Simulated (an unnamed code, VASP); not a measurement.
## Br: VASP beside the unnamed code

INCAR

```
SYSTEM = Br
PREC = Accurate ; ENCUT = 600
EDIFF = 1E-6 ; ISMEAR = 0
SIGMA = 0.1 ; LREAL = .FALSE.
LASPH = .TRUE. ; NELM = 100
ALGO = Normal ; ISIF = 3
LWAVE = .FALSE. ; LCHARG = .FALSE.
GGA = PS ; IBRION = 2
NSW = 90 ; EDIFFG = -0.04
```

Contents of KPOINTS:

```
Automatic mesh
0
G
  6 6 6
  0 0 0
```

The input POSCAR:

```
Br
1.0
    5.2440880483      0.0000000000      0.0000000000
   -2.6220440242      4.5415134695      0.0000000000
    0.0000000000      0.0000000000      3.1120436704
Br
3
Direct
    0.0000000000      0.0000000000      0.0000000000
    0.3333333333      0.6666666667      0.5000000000
    0.6666666667      0.3333333333      0.5000000000
```

Input for the unnamed code:

```yaml
crystal:
  lattice:
    - [5.2440880483, 0.0, 0.0]
    - [-2.6220440242, 4.5415134695, 0.0]
    - [0.0, 0.0, 3.1120436704]
  atoms:
    - { symbol: Br, position: [0.0, 0.0, 0.0] }
    - { symbol: Br, position: [0.3333333333, 0.6666666667, 0.5] }
    - { symbol: Br, position: [0.6666666667, 0.3333333333, 0.5] }
basis:
  ecutwfc: 420
kpoints:
  mp_grid: { grid: [6, 6, 6] }
hamiltonian:
  xc: pbesol
scf:
  occupations: { method: gaussian, width: 0.1 }
  lower_state_search: "off"
output:
  forces: true
  stress: true
  eigenvalues: true
relax:
  adjacent_minimum: "off"
  f_tol: 0.04
  max_steps: 70
  cell: { stress_tol: 0.4 }
```

Alike in both runs: task relaxation of cell and atoms; functional PBEsol; k mesh 6 × 6 × 6; occupations gaussian, width 0.1 eV; no spin polarisation.

|  | VASP | unnamed code |
| --- | --- | --- |
| version | VASP 6.6.1 | unnamed code |
| potentials or method | VASP PAW PBE potentials, release 64 (Br), cutoff 600 eV | scalar-relativistic, plane waves, PAW |
| valence electrons in the cell | 21 | 21 |

```tsv
	VASP	unnamed code	unnamed code less VASP
gap on the k mesh at the Fermi level, each at its own relaxed structure (eV)	none	none	-
relaxed volume (Å³/atom)	34.53	34.91	+0.382
relaxed cell length with the largest relative difference (Å)	6.941	6.981	+0.0402
```

VASP's potentials were made for PBE, not for PBEsol. A gap of «none» marks a metal or a gap that the smearing closes.

Noted on VASP's run: the volume moved by over 15 %.
